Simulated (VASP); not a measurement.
Here is a VASP 6.6.1 calculation.

Contents of INCAR:

```
  PREC = Accurate
  ENCUT = 500
  EDIFF = 1E-7
  ISMEAR = 0
  SIGMA = 0.15
  LREAL = False
  LASPH = True
  NELM = 120
  ALGO = Normal
  ISIF = 3
  LWAVE = False
  LCHARG = False
  GGA = PE
  IBRION = 2
  NSW = 36
  EDIFFG = -0.08
  GGA_COMPAT = False
  NELMIN = 4
```

The input KPOINTS:

```
regular mesh
0
Gamma
  3 3 3
```

Contents of POSCAR:

```
MoH6
1.0
    2.1246060800      1.2266419000      3.8806872000
   -2.1246060800      1.2266419000      3.8806872000
    0.0000000000     -2.4532837900      3.8806872000
H Mo
6 1
Direct
    0.3750000000      0.0800000000      0.7850000300
    0.7850000300      0.3750000000      0.0800000000
    0.0800000000      0.7850000300      0.3750000000
    0.6250000000      0.9200000000      0.2149999700
    0.2149999700      0.6250000000      0.9200000000
    0.9200000000      0.2149999700      0.6250000000
    0.0000000000      0.0000000000      0.0000000000
```

Potentials or basis: VASP PAW PBE potentials, release 64 (H, Mo_sv).

Run with:

```bash
$ cat potpaw_PBE.64/H/POTCAR potpaw_PBE.64/Mo_sv/POTCAR > POTCAR
$ mpirun -np 1 vasp_std > vasp.out
```

(1) Estimate the relaxed cell.

(2) What does it give for the space group after relaxing (to 0.1 Å)?

Answers

(1) a = 5.558 Å, b = 5.558 Å, c = 5.558 Å, α = 32.04°, β = 32.04°, γ = 32.04°.

(2) R-3 (No. 148).

Caveat: the k points lie up to 0.80 Å⁻¹ apart in the final cell.

Time and hardware: the PBE cell relaxation behind this (7 atoms in its input) needed 4.3 min (wall time) on one MPI rank of Intel Xeon 8481C. The host was shared with other jobs.
